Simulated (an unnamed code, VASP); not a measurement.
One calculation of Be7S, two programs

INCAR

```
SYSTEM = Be7S
PREC = Accurate ; ENCUT = 600
EDIFF = 1E-7 ; ISMEAR = 0
SIGMA = 0.2 ; LREAL = .FALSE.
LASPH = .TRUE. ; NELM = 120
ALGO = Normal ; ISIF = 3
LWAVE = .FALSE. ; LCHARG = .FALSE.
GGA = PE ; IBRION = 2
NSW = 36 ; EDIFFG = -0.08
GGA_COMPAT = .FALSE. ; NELMIN = 4
```

The input KPOINTS:

```
Automatic mesh
0
G
  4 4 4
  0 0 0
```

File POSCAR:

```
Be7S
1.0
    4.0946839600      0.0000000000      0.0000000000
    0.0000000000      4.0946839600      0.0000000000
    0.0000000000      0.0000000000      4.2707794000
Be S
7 1
Direct
    0.5000000000      0.5000000000      0.5000000000
    0.3758894800      0.7810042600      0.7842194600
    0.6241105200      0.2189957400      0.7842194600
    0.7810042600      0.6241105200      0.2157805400
    0.2189957400      0.3758894800      0.2157805400
    0.0000000000      0.5000000000      0.6804628000
    0.5000000000      0.0000000000      0.3195372000
    0.0000000000      0.0000000000      0.0000000000
```

Input for the unnamed code:

```yaml
crystal:
  lattice:
    - [4.09468396, 0.0, 0.0]
    - [0.0, 4.09468396, 0.0]
    - [0.0, 0.0, 4.2707794]
  atoms:
    - { symbol: Be, position: [0.5, 0.5, 0.5] }
    - { symbol: Be, position: [0.37588948, 0.78100426, 0.78421946] }
    - { symbol: Be, position: [0.62411052, 0.21899574, 0.78421946] }
    - { symbol: Be, position: [0.78100426, 0.62411052, 0.21578054] }
    - { symbol: Be, position: [0.21899574, 0.37588948, 0.21578054] }
    - { symbol: Be, position: [0.0, 0.5, 0.6804628] }
    - { symbol: Be, position: [0.5, 0.0, 0.3195372] }
    - { symbol: S, position: [0.0, 0.0, 0.0] }
basis:
  ecutwfc: 420
kpoints:
  mp_grid: { grid: [4, 4, 4] }
hamiltonian:
  xc: pbe
scf:
  occupations: { method: gaussian, width: 0.2 }
  lower_state_search: "off"
output:
  forces: true
  stress: true
  eigenvalues: true
relax:
  adjacent_minimum: "off"
  f_tol: 0.08
  max_steps: 16
  cell: { stress_tol: 0.8 }
```

Alike in both runs: task relaxation of cell and atoms; functional PBE; k mesh 4 × 4 × 4; occupations gaussian, width 0.2 eV; no spin polarisation.

|  | VASP | unnamed code |
| --- | --- | --- |
| version | VASP 6.6.1 | unnamed code |
| potentials or method | VASP PAW PBE potentials, release 64 (Be, S) | scalar-relativistic, plane waves, PAW |
| plane-wave cutoff (eV) | 600 | 420 |
| valence electrons in the cell | 20 | 20 |

VASP gave:

- gap on the k mesh at the Fermi level, each at its own relaxed structure (eV): 0.25
- relaxed volume (Å³/atom): 10.79
- relaxed length of the cell vector where the two differ most in proportion (Å): 3.943

Task: Estimate the unnamed code's values.

Result: gap on the k mesh at the Fermi level, each at its own relaxed structure (eV): 0.25; relaxed volume (Å³/atom): 10.71; relaxed length of the cell vector where the two differ most in proportion (Å): 3.931.

Noted on VASP's run: the volume moved by over 15 %.

Cost of the runs:

- unnamed code: 15 s of wall time on 1 thread of an AMD EPYC 7R43 (Zen 3), started by `dft run input.yaml --threads 1 --pin off --max-ram 2560MiB --backend cpu --events-out ev --progress --plain --runs-dir out`.

Each run was timed once on a host shared with other jobs, which can slow it. The unnamed code's time covers its whole relaxation, of 8 steps. The unnamed code was a development build. These times show the scale of the cost.
